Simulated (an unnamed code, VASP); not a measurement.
**One calculation of Bi, two programs**

Contents of POSCAR:

```
Bi
1.0
    4.5390002997      0.0000000000      0.0170212511
   -2.2695001499      3.9308895673     -0.0085106256
    0.0443587500      0.0000000000     11.8290000000
Bi
2
Direct
    0.3333333333      0.6666666667      0.2500000000
    0.6666666667      0.3333333333      0.7500000000
```

INCAR.step1

```
ALGO = Normal
EDIFF = 1E-4
ENCUT = 520
GGA = PE
ISMEAR = 0
LASPH = True
LCHARG = False
LREAL = False
LWAVE = True
NBANDS = 22
NELM = 80
PREC = Accurate
SIGMA = 0.15
```

The input INCAR.step2:

```
ALGO = Normal
EDIFF = 1E-7
ENCUT = 520
ISIF = 2
ISMEAR = 0
ISTART = 1
LASPH = True
LCHARG = True
LELF = True
LMIXTAU = True
LREAL = False
LVHAR = True
LWAVE = False
METAGGA = R2SCAN
NBANDS = 22
NELM = 80
PREC = Accurate
SIGMA = 0.15
```

Contents of KPOINTS:

```
k-points
0
Gamma
  12 12 4
```

Input for the unnamed code:

```yaml
crystal:
  lattice:
    - [4.5390002997, 0.0, 0.0170212511]
    - [-2.2695001499, 3.9308895673, -0.0085106256]
    - [0.04435875, 0.0, 11.829]
  atoms:
    - { symbol: Bi, position: [0.3333333333, 0.6666666667, 0.25] }
    - { symbol: Bi, position: [0.6666666667, 0.3333333333, 0.75] }
basis:
  ecutwfc: 500
kpoints:
  mp_grid: { grid: [12, 12, 4] }
hamiltonian:
  xc: r2scan
scf:
  occupations: { method: gaussian, width: 0.15 }
output:
  forces: true
  stress: true
  eigenvalues: true
  write_density: true
  write_potential: true
  elf: true
  volumetric_format: npy
```

Change from the starting cell: strain +0.0075 x Voigt [0, 0, 0, 0, 1, 0], atoms carried along.

Alike in both runs: task single point; functional r2SCAN; k mesh 12 × 12 × 4; occupations gaussian, width 0.15 eV; no spin polarisation.

```csv
,VASP,unnamed code
version,VASP 6.6.1,unnamed code
potentials or method,"VASP PAW PBE potentials, release 64 (Bi_d)","scalar-relativistic, plane waves, PAW"
plane-wave cutoff (eV),520,500
valence electrons in the cell,30,30
```

```csv
,VASP,unnamed code,unnamed code less VASP
gap on the k mesh at the Fermi level (eV),none,none,-
pressure (GPa),-3.5,-3.5,+0.02
"traceless stress, the component that is largest in VASP (GPa)",3.02,3.02,-0.001
```

VASP's potentials were made for PBE, not for r2SCAN. A gap of «none» marks a metal or a gap that the smearing closes.

Spin-orbit coupling is off throughout.

Time and hardware:

- unnamed code: 108 s of wall time on 1 thread of an Arm Neoverse V1, started by `dft run input.yaml --threads 1 --pin off --max-ram 2560MiB --backend cpu --events-out ev --progress --plain --runs-dir out`.

Each time is that of a single run on a shared host, so it is rough. A time includes anything else that the run computed. The unnamed code was a development build. These times show the scale of the cost.
